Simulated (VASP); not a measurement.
# PtF2 (Pn-3m) in VASP: further runs

The runs below take PtF2 through single point, with PBE.

Everything below comes from runs of VASP 6.6.1. Logs are shortened: lines on timing, memory, paths and dates and some standing lists are left out, and cuts for length are marked.

## 1. The cell of the first run

It takes space group Pn-3m (No. 224, cubic). Conventional cell: a = 4.854 Å, b = 4.854 Å, c = 4.854 Å, α = 90.00°, β = 90.00°, γ = 90.00°. Pt (site symmetry -43m) has 4 F at 2.10 Å within 2.8 Å. Within 2.8 Å of F (site symmetry -3m) lie 2 Pt at 2.10 Å.

The cell was generated, and may not be a known phase.

## 2. Single point, PBE

INCAR reads:

```
  PREC = Accurate
  ENCUT = 600
  EDIFF = 1E-6
  ISMEAR = 0
  SIGMA = 0.15
  LREAL = False
  LASPH = True
  NELM = 120
  ALGO = Normal
  ISIF = 2
  LWAVE = False
  LCHARG = False
  GGA = PE
  NBANDS = 33
  GGA_COMPAT = False
```

KPOINTS reads:

```
regular mesh
0
Gamma
  3 3 3
```

POSCAR reads:

```
PtF2
1.0
    4.8543033259      0.0000000000      0.0000000000
    0.0000000000      4.8543033259      0.0000000000
    0.0000000000      0.0000000000      4.8543033259
Pt F
2 4
Direct
    0.5000000000      0.5000000000      0.5000000000
    0.0000000000      0.0000000000      0.0000000000
    0.2500004276      0.2500004276      0.2500004276
    0.7499995724      0.7499995724      0.2500004276
    0.7499995724      0.2500004276      0.7499995724
    0.2500004276      0.7499995724      0.7499995724
```

Potentials or basis: VASP PAW PBE potentials, release 64 (Pt, F).

Run with:

```sh
> cat potpaw_PBE.64/Pt/POTCAR potpaw_PBE.64/F/POTCAR > POTCAR
> mpirun -np 1 vasp_std > vasp.out
```

OUTCAR:

```text
PREC = Accurate
   ENCUT = 600
   EDIFF = 1E-6
   ISMEAR = 0
   LREAL = False
   LASPH = True
   NELM = 120
   ISIF = 2
   GGA = PE

 ion  position               nearest neighbor table
   1  0.500  0.500  0.500-   3 2.10   4 2.10   5 2.10   6 2.10
   2  0.000  0.000  0.000-   3 2.10   4 2.10   5 2.10   6 2.10
   3  0.250  0.250  0.250-   1 2.10   2 2.10
   4  0.750  0.750  0.250-   1 2.10   2 2.10
   5  0.750  0.250  0.750-   1 2.10   2 2.10
   6  0.250  0.750  0.750-   1 2.10   2 2.10

  LATTYP: Found a simple cubic cell.
 ALAT       =     4.8543033259

  Lattice vectors:

 A1 = (   4.8543033259,   0.0000000000,   0.0000000000)
 A2 = (   0.0000000000,   4.8543033259,   0.0000000000)
 A3 = (   0.0000000000,   0.0000000000,   4.8543033259)

Analysis of symmetry for initial positions (statically):
=====================================================================
 Subroutine PRICEL returns:
 Original cell was already a primitive cell.

 Routine SETGRP: Setting up the symmetry group for a
 simple cubic supercell.

 Subroutine GETGRP returns: Found 48 space group operations
 (whereof 24 operations were pure point group operations)
 out of a pool of 48 trial point group operations.

The static configuration has the point symmetry T_d .
 The point group associated with its full space group is O_h .

Analysis of symmetry for dynamics (positions and initial velocities):
=====================================================================
 Subroutine PRICEL returns:
 Original cell was already a primitive cell.

 Routine SETGRP: Setting up the symmetry group for a
 simple cubic supercell.

 Subroutine GETGRP returns: Found 48 space group operations
 (whereof 24 operations were pure point group operations)
 out of a pool of 48 trial point group operations.

The dynamic configuration has the point symmetry T_d .
 The point group associated with its full space group is O_h .

 Subroutine INISYM returns: Found 48 space group operations
 (whereof 24 operations are pure point group operations),
 and found     1 'primitive' translations

----------------------------------------------------------------------------------------

                                     Primitive cell

  volume of cell :     114.3881

  direct lattice vectors                    reciprocal lattice vectors
     4.854303326  0.000000000  0.000000000     0.206002784  0.000000000  0.000000000
     0.000000000  4.854303326  0.000000000     0.000000000  0.206002784  0.000000000
     0.000000000  0.000000000  4.854303326     0.000000000  0.000000000  0.206002784

  length of vectors
     4.854303326  4.854303326  4.854303326     0.206002784  0.206002784  0.206002784

  position of ions in fractional coordinates (direct lattice)
     0.500000000  0.500000000  0.500000000
     0.000000000  0.000000000  0.000000000
     0.250000428  0.250000428  0.250000428
     0.749999572  0.749999572  0.250000428
     0.749999572  0.250000428  0.749999572
     0.250000428  0.749999572  0.749999572

  ion indices of the primitive-cell ions
   primitive index   ion index
                 1           1
                 2           2
                 3           3
                 4           4
                 5           5
                 6           6

----------------------------------------------------------------------------------------

 KPOINTS: regular mesh

Automatic generation of k-mesh.
 Grid dimensions read from file:
 generate k-points for:    3    3    3

 Generating k-lattice:

  Cartesian coordinates                     Fractional coordinates (reciprocal lattice)
     0.068667595  0.000000000  0.000000000     0.333333333  0.000000000  0.000000000
     0.000000000  0.068667595  0.000000000     0.000000000  0.333333333  0.000000000
     0.000000000  0.000000000  0.068667595     0.000000000  0.000000000  0.333333333

  Length of vectors
     0.068667595  0.068667595  0.068667595

  Shift w.r.t. Gamma in fractional coordinates (k-lattice)
     0.000000000  0.000000000  0.000000000

 Subroutine IBZKPT returns following result:
 ===========================================

 Found      4 irreducible k-points:

 Following reciprocal coordinates:
            Coordinates               Weight
  0.000000  0.000000  0.000000      1.000000
  0.333333  0.000000  0.000000      6.000000
  0.333333  0.333333  0.000000     12.000000
  0.333333  0.333333  0.333333      8.000000
   k-points           NKPTS =      4   k-points in BZ     NKDIM =      4   number of bands    NBANDS=     33
   number of dos      NEDOS =    301   number of ions     NIONS =      6
   total plane-waves  NPLWV =  64000
   dimension x,y,z NGX =    40 NGY =   40 NGZ =   40
   dimension x,y,z NGXF=    80 NGYF=   80 NGZF=   80
   ions per type =               2   4
   NGX,Y,Z   is equivalent  to a cutoff of  13.70, 13.70, 13.70 a.u.
   NGXF,Y,Z  is equivalent  to a cutoff of  27.40, 27.40, 27.40 a.u.
 SYSTEM =  unknown system
   PREC   = accura    normal or accurate (medium, high low for compatibility)
   ISTART =      0    job   : 0-new  1-cont  2-samecut
   ICHARG =      2    charge: 1-file 2-atom 10-const
   ISPIN  =      1    spin polarized calculation?
   LNONCOLLINEAR =      F non collinear calculations
   LSORBIT =      F    spin-orbit coupling
   LASPH  =      T    aspherical Exc in radial PAW
   ENCUT  =  600.0 eV  44.10 Ry    6.64 a.u.   9.70  9.70  9.70*2*pi/ulx,y,z
   NELM   =    120;   NELMIN=  2; NELMDL= -5     # of ELM steps
   EDIFF  = 0.1E-05   stopping-criterion for ELM
   LREAL  =      F    real-space projection
   EDIFFG = 0.1E-04   stopping-criterion for IOM
   NSW    =      0    number of steps for IOM
   IBRION =     -1    ionic relax: 0-MD 1-quasi-New 2-CG
   NFREE  =      0    steps in history (QN), initial steepest desc. (CG)
   ISIF   =      2    stress and relaxation
   ISYM   =      2    0-nonsym 1-usesym 2-fastsym
   POTIM  = 0.5000    time-step for ionic-motion
   TEBEG  =    0.0;   TEEND  =   0.0 temperature during run
   PSTRESS=    0.0 pullay stress
   NELECT =      48.0000    total number of electrons
   NUPDOWN=      -1.0000    fix difference up-down
   EMIN   =  10.00;   EMAX   =-10.00  energy-range for DOS
   EFERMI =   0.00;   METHOD = LEGACY
   ISMEAR =     0;   SIGMA  =   0.15  broadening in eV -4-tet -1-fermi 0-gaus
   EFERMI_NEDOS =   21; number of points for ismear=-14 and -15
   IALGO  =     38    algorithm
   IMIX   =      4    mixing-type and parameters
     AMIX     =   0.40;   BMIX     =  1.00
     AMIX_MAG =   1.60;   BMIX_MAG =  1.00
  volume/ion in A,a.u.               =      19.06       128.65
  Fermi-wavevector in a.u.,A,eV,Ry     =   1.225636  2.316117 20.438464  1.502185
  Thomas-Fermi vector in A             =   2.360667
   LORBIT       =      0    0 simple, 1 ext, 2 COOP (PROOUT), +10 PAW based schemes
   GGA     = PE    functional components
   LHFCALC =     F    Hartree Fock is set to
   AEXX    =    0.0000 exact exchange contribution
   IVDW    =     0    specifies the selected vdW correction
   LEPSILON=     F    determine dielectric tensor
   LRPA    =     F    only Hartree local field effects (RPA)
 non-spin polarized calculation
 Gauss-broadening in eV      SIGMA  =   0.15
  energy-cutoff  :      600.00
  volume of cell :      114.39
 maximum number of plane-waves:      3824
 NGX is ok and might be reduce to    40
   NGX = 19   NGY = 19   NGZ = 19

 number of electron      47.9999933 magnetization

 Free energy of the ion-electron system (eV)
  ---------------------------------------------------
  ext. energy  EPLUGINS =         0.00000000
  ---------------------------------------------------
  free energy    TOTEN  =       -21.41487155 eV

  energy without entropy =      -21.35167290  energy(sigma->0) =      -21.38327223

 E-fermi :   0.8765     XC(G=0):  -8.5430

 val. band max:        0.7985153580   @ k =   0.3333   0.0000   0.0000
 cond. band min:       0.9801058483   @ k =   0.3333   0.3333   0.0000
 fundamental gap:      0.1815904903
 Fermi energy:         0.8764604439

 k-point     1 :       0.0000    0.0000    0.0000
  band No.  band energies     occupation
      1     -22.5640      2.00000
      2     -22.3728      2.00000
      3     -22.3728      2.00000
      4     -22.3728      2.00000
      5      -6.3190      2.00000
      6      -5.9582      2.00000
      7      -5.9582      2.00000
      8      -5.9582      2.00000
      9      -4.6746      2.00000
     10      -4.6746      2.00000
     11      -3.3147      2.00000
     12      -3.3147      2.00000
     13      -3.3147      2.00000
     14      -3.2794      2.00000
     15      -3.2794      2.00000
     16      -3.2794      2.00000
     17      -0.9822      2.00000
     18      -0.9822      2.00000
     19      -0.7975      2.00000
     20      -0.7975      2.00000
     21      -0.7975      2.00000
     22       0.3887      2.00000
     23       0.3887      2.00000
     24       1.0565      0.08955
     25       1.5305      0.00000
     26       1.5305      0.00000
     27       1.5305      0.00000
     28       6.9030      0.00000
     29       8.3320      0.00000
     30       8.3320      0.00000
     31       8.3320      0.00000
     32      11.8148      0.00000
     33      11.8149      0.00000

 k-point     2 :       0.3333    0.0000    0.0000
  band No.  band energies     occupation
      1     -22.5153      2.00000
      2     -22.4197      2.00000
      3     -22.3732      2.00000
      4     -22.3732      2.00000
      5      -6.2672      2.00000
      6      -6.0960      2.00000
      7      -5.9436      2.00000
      8      -5.9436      2.00000
      9      -4.4054      2.00000
     10      -4.4022      2.00000
     11      -3.7418      2.00000
     12      -3.7286      2.00000
     13      -3.3877      2.00000
     14      -3.3877      2.00000
     15      -3.3422      2.00000
     16      -3.3422      2.00000
     17      -0.6945      2.00000
     18      -0.5302      2.00000
     19      -0.5068      2.00000
     20      -0.3331      2.00000
     21      -0.3331      2.00000
     22       0.1214      2.00000
     23       0.3010      2.00000
     24       0.7985      1.53758
     25       1.0214      0.17169
     26       1.0214      0.17167
     27       2.3667      0.00000
     28       4.7380      0.00000
     29       9.1952      0.00000
     30       9.3521      0.00000
     31       9.3521      0.00000
     32      10.4276      0.00000
     33      12.1358      0.00000

 k-point     3 :       0.3333    0.3333    0.0000
  band No.  band energies     occupation
      1     -22.4803      2.00000
      2     -22.4189      2.00000
      3     -22.3970      2.00000
      4     -22.3834      2.00000
      5      -6.2116      2.00000
      6      -6.1295      2.00000
      7      -5.9311      2.00000
      8      -5.9308      2.00000
      9      -4.2505      2.00000
     10      -4.2491      2.00000
     11      -3.9714      2.00000
     12      -3.8490      2.00000
     13      -3.5343      2.00000
     14      -3.4855      2.00000
     15      -3.3870      2.00000
     16      -3.3245      2.00000
     17      -0.6873      2.00000
     18      -0.4965      2.00000
     19      -0.4163      2.00000
     20      -0.2188      2.00000
     21       0.0350      2.00000
     22       0.0564      2.00000
     23       0.1535      2.00000
     24       0.2176      2.00000
     25       0.9801      0.32848
     26       1.3034      0.00006
     27       3.3425      0.00000
     28       5.0518      0.00000
     29       7.1613      0.00000
     30       8.5662      0.00000
     31      10.1785      0.00000
     32      10.6604      0.00000
     33      11.8266      0.00000

 k-point     4 :       0.3333    0.3333    0.3333
  band No.  band energies     occupation
      1     -22.4633      2.00000
      2     -22.4192      2.00000
      3     -22.3973      2.00000
      4     -22.3973      2.00000
      5      -6.3726      2.00000
      6      -5.9877      2.00000
      7      -5.9361      2.00000
      8      -5.9361      2.00000
      9      -4.1923      2.00000
     10      -4.1923      2.00000
     11      -4.0784      2.00000
     12      -3.8825      2.00000
     13      -3.8825      2.00000
     14      -3.2820      2.00000
     15      -3.2820      2.00000
     16      -3.1403      2.00000
     17      -0.8165      2.00000
     18      -0.8165      2.00000
     19      -0.3205      2.00000
     20      -0.3205      2.00000
     21      -0.2811      2.00000
     22       0.1930      2.00000
     23       0.1930      2.00000
     24       0.7301      1.83250
     25       1.2154      0.00139
     26       1.2154      0.00139
     27       3.8949      0.00000
     28       5.0268      0.00000
     29       8.0189      0.00000
     30       8.0189      0.00000
     31       8.1760      0.00000
     32       9.9856      0.00000
     33       9.9856      0.00000

------------------------ aborting loop because EDIFF is reached ----------------------------------------

  FORCE on cell =-STRESS in cart. coord.  units (eV):
  Direction    XX          YY          ZZ          XY          YZ          ZX
  --------------------------------------------------------------------------------------
  -------------------------------------------------------------------------------------
  Total        0.4311101      0.4311101      0.4311101      0.0000000     -0.0000000      0.0000000
  in kB        6.0383474      6.0383474      6.0383474      0.0000000     -0.0000000      0.0000000
  external PRESSURE =       6.0383474 kB  Pullay stress =       0.0000000 kB

 VOLUME and BASIS-vectors are now :
 -----------------------------------------------------------------------------
  energy-cutoff  :      600.00
  volume of cell :      114.39
      direct lattice vectors                 reciprocal lattice vectors
     4.854303326  0.000000000  0.000000000     0.206002784  0.000000000  0.000000000
     0.000000000  4.854303326  0.000000000     0.000000000  0.206002784  0.000000000
     0.000000000  0.000000000  4.854303326     0.000000000  0.000000000  0.206002784

 POSITION                                       TOTAL-FORCE (eV/Angst)
 -----------------------------------------------------------------------------------
      2.42715      2.42715      2.42715         0.000000      0.000000     -0.000000
      0.00000      0.00000      0.00000         0.000000      0.000000     -0.000000
      1.21358      1.21358      1.21358        -0.000000      0.000000     -0.000000
      3.64073      3.64073      1.21358         0.000000     -0.000000      0.000000
      3.64073      1.21358      3.64073        -0.000000     -0.000000     -0.000000
      1.21358      3.64073      3.64073         0.000000     -0.000000      0.000000
 -----------------------------------------------------------------------------------
    total drift:                                0.000000      0.000000      0.000000

  FREE ENERGIE OF THE ION-ELECTRON SYSTEM (eV)
  ---------------------------------------------------
  free  energy   TOTEN  =       -21.4148715493 eV

  energy  without entropy=      -21.3516729015  energy(sigma->0) =      -21.38327223
```

Run time: 17 s. Hardware: 1 thread of Intel Xeon Platinum 8375C at 2.90GHz (Ice Lake), shared host; peak memory 0.24 GiB.

Results:

```
Free energy            : -21.4149 eV
Pressure               : 0.6 GPa
Band gap on the k mesh : zero (bands 24 and 25 overlap by 0.08 eV)
```

Caveat: the k points lie up to 0.43 Å⁻¹ apart; spin-orbit coupling is left out, which moves the levels of the heavy elements.

## 3. Single point, PBE

This run uses another cell than the first one, of 19.24 Å³/atom.

INCAR reads:

```
SYSTEM = PtF2
PREC = Accurate ; ENCUT = 600
EDIFF = 1E-6 ; ISMEAR = 0
SIGMA = 0.15 ; LREAL = .False.
LASPH = .True. ; NELM = 120
ALGO = Normal ; ISIF = 2
LWAVE = .False. ; LCHARG = .True.
GGA = PE ; LELF = .True.
LVHAR = .True. ; NBANDS = 33
GGA_COMPAT = .False.
```

KPOINTS reads:

```
Automatic mesh
0
Gamma
  3 3 3
  0 0 0
```

POSCAR reads:

```
PtF2
1.0
    4.8692378185      0.0000000000      0.0000000000
    0.0000000000      4.8692378185      0.0000000000
    0.0000000000      0.0000000000      4.8692378185
Pt F
2 4
Direct
    0.0000000000      0.0000000000      0.0000000000
    0.5000000000      0.5000000000      0.5000000000
    0.2500000000      0.2500000000      0.2500000000
    0.7500000000      0.7500000000      0.2500000000
    0.7500000000      0.2500000000      0.7500000000
    0.2500000000      0.7500000000      0.7500000000
```

Potentials or basis: VASP PAW PBE potentials, release 64 (Pt, F).

Run with:

```sh
> cat potpaw_PBE.64/Pt/POTCAR potpaw_PBE.64/F/POTCAR > POTCAR
> mpirun -np 1 vasp_std > vasp.out
```

Run time: 17 s. Hardware: 1 thread of Intel Xeon Platinum 8375C at 2.90GHz (Ice Lake), shared host; peak memory 0.23 GiB.

The run converged. Its results:

```
Free energy            : -21.4195 eV
Pressure               : -0.1 GPa
Band gap on the k mesh : zero (bands 24 and 25 overlap by 0.09 eV)
```

Levels at points of the mesh, in eV from the Fermi level:
```csv
k point,band 22,band 23,band 24,band 25,band 26,band 27
"(0.00, 0.00, 0.00)",-0.48,-0.48,0.20,0.64,0.64,0.64
```

Caveat: the k points lie up to 0.43 Å⁻¹ apart; spin-orbit coupling is left out, which moves the levels of the heavy elements.

The gap in the log of VASP goes by the Fermi energy; the results here count the filled bands.